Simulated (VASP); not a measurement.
Write the native input for VASP 6.6.1 that does the following.

| Property | Result |
| --- | --- |
| Task | single point |
| Functional | PBE |
| Potentials or basis | VASP PAW PBE potentials, release 64 (Hf_pv, Ti_sv, Si) |
| Cutoff | 520 eV |
| k mesh | 4 × 4 × 4 |
| Occupations | gaussian, width 0.1 eV |
| Spin | no spin polarisation |
| Dipole correction | no |
| Further INCAR settings | ALGO = Normal; EDIFF = 1e-06; NBANDS = 29 |

The structure of HfTi2Si2 lies in POSCAR:

```
HfTi2Si2
1.0
    4.4716843700      0.0000000000      0.0000000000
    0.0000000000      4.4716843700      0.0000000000
    0.0000000000      0.0000000000      4.1222248500
Hf Ti Si
1 2 2
Direct
    0.0000000000      0.0000000000      0.0000000000
    0.0000000000      0.5000000000      0.0000000000
    0.5000000000      0.0000000000      0.0000000000
    0.5000000000      0.5000000000      0.0000000000
    0.0000000000      0.0000000000      0.5000000000
```

The cell was generated, and may not be a known phase.

The input as run:

INCAR

```
SYSTEM = HfTi2Si2
ALGO     = Normal         ! electronic algorithm
EDIFF    = 1E-6           ! SCF threshold, eV
ENCUT    = 520            ! plane-wave cutoff, eV
GGA      = PE             ! functional
ISIF     = 2              ! what is computed and relaxed
ISMEAR   = 0              ! smearing method
LASPH    = .TRUE.         ! aspherical terms in the spheres
LCHARG   = .TRUE.         ! write CHGCAR
LELF     = .TRUE.         ! ELF
LREAL    = .FALSE.        ! projectors in reciprocal space
LVHAR    = .TRUE.       
LWAVE    = .FALSE.        ! write WAVECAR
NBANDS   = 29             ! bands
NELM     = 60             ! most SCF steps
PREC     = Accurate       ! precision mode
SIGMA    = 0.1            ! smearing width, eV
```

KPOINTS

```
k-points
0
G
  4 4 4
  0 0 0
```

Potentials or basis: VASP PAW PBE potentials, release 64 (Hf_pv, Ti_sv, Si).

Command:

```bash
$ cat potpaw_PBE.64/Hf_pv/POTCAR potpaw_PBE.64/Ti_sv/POTCAR potpaw_PBE.64/Si/POTCAR > POTCAR
$ mpirun -np 1 vasp_std > vasp.out
```

Results of the run:

```
Pressure               : 64.3 GPa
Band gap on the k mesh : zero (bands 21 and 22 overlap by 1.58 eV)
```

Caveat: the k points lie up to 0.38 Å⁻¹ apart, too coarse for converged energies and pressures of a metal; spin-orbit coupling is left out, which moves the levels of the heavy elements.

Wall time 21 s on 1 thread of Intel(R) Xeon(R) 6975P-C (Granite Rapids), with other jobs on the host, peak memory 0.21 GiB.
